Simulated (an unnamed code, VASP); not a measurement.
# Pd: VASP beside the unnamed code

INCAR

```
SYSTEM = Pd
ALGO = Normal ; EDIFF = 1E-8
ENCUT = 520 ; GGA = PE
ISIF = 2 ; ISMEAR = -1
LASPH = .TRUE. ; LCHARG = .FALSE.
LEFG = .TRUE. ; LREAL = .FALSE.
LWAVE = .FALSE. ; NBANDS = 11
NELM = 100 ; PREC = Accurate
SIGMA = 0.05
```

File KPOINTS:

```
k-points
0
G
  18 18 18
  0 0 0
```

The input POSCAR:

```
Pd
1.0
    0.0000000000      1.9837980000      1.9449000000
    1.9837980000      0.0000000000      1.9449000000
    1.9837980000      1.9837980000      0.0000000000
Pd
1
Direct
    0.0000000000      0.0000000000      0.0000000000
```

Input for the unnamed code:

```yaml
crystal:
  lattice:
    - [0.0, 1.983798, 1.9449]
    - [1.983798, 0.0, 1.9449]
    - [1.983798, 1.983798, 0.0]
  atoms:
    - { symbol: Pd, position: [0.0, 0.0, 0.0] }
kpoints:
  mp_grid: { grid: [18, 18, 18] }
scf:
  occupations: { method: fermi_dirac, width: 0.05 }
hamiltonian:
  xc: pbe
  pseudopotentials: { kind: paw }
output:
  forces: true
  stress: true
  eigenvalues: true
  efg: { contact_densities: true }
```

Change from the starting cell: equal xx and yy strain of +2 %, PAW files.

Alike in both runs: task electric field gradients; functional PBE; k mesh 18 × 18 × 18; occupations fermi-dirac, width 0.05 eV; no spin polarisation.

|  | VASP | unnamed code |
| --- | --- | --- |
| version | VASP 6.6.1 | unnamed code |
| potentials or method | VASP PAW PBE potentials, release 64 (Pd) | PAW with the unnamed code's default frozen-core files, scalar-relativistic |
| plane-wave cutoff (eV) | 520 | 420 |
| valence electrons in the cell | 10 | 18 |

|  | VASP | unnamed code | unnamed code less VASP |
| --- | --- | --- | --- |
| pressure (GPa) | -0.1 | 0.2 | +0.29 |
| traceless stress, the component that is largest in VASP (GPa) | 0.63 | 0.63 | +0.003 |
| size of Vzz on the site where it differs most (V/Å²) | 2.6 | 3.7 | +1.05 |

VASP's potentials hold 10 valence electrons a cell and the unnamed code's 18, so a difference there can come from the potentials and not from the codes.

Cost of the runs:

- unnamed code: 6.3 s of wall time on 1 thread of an Arm Neoverse V1, started by `dft run input.yaml --threads 1 --pin off --max-ram 3072MiB --backend cpu --events-out ev --progress --plain --runs-dir out`.

Each run was timed once on a shared host, so it is rough. A time includes anything else that the run computed. The unnamed code was a development build. These times show the scale of the cost.
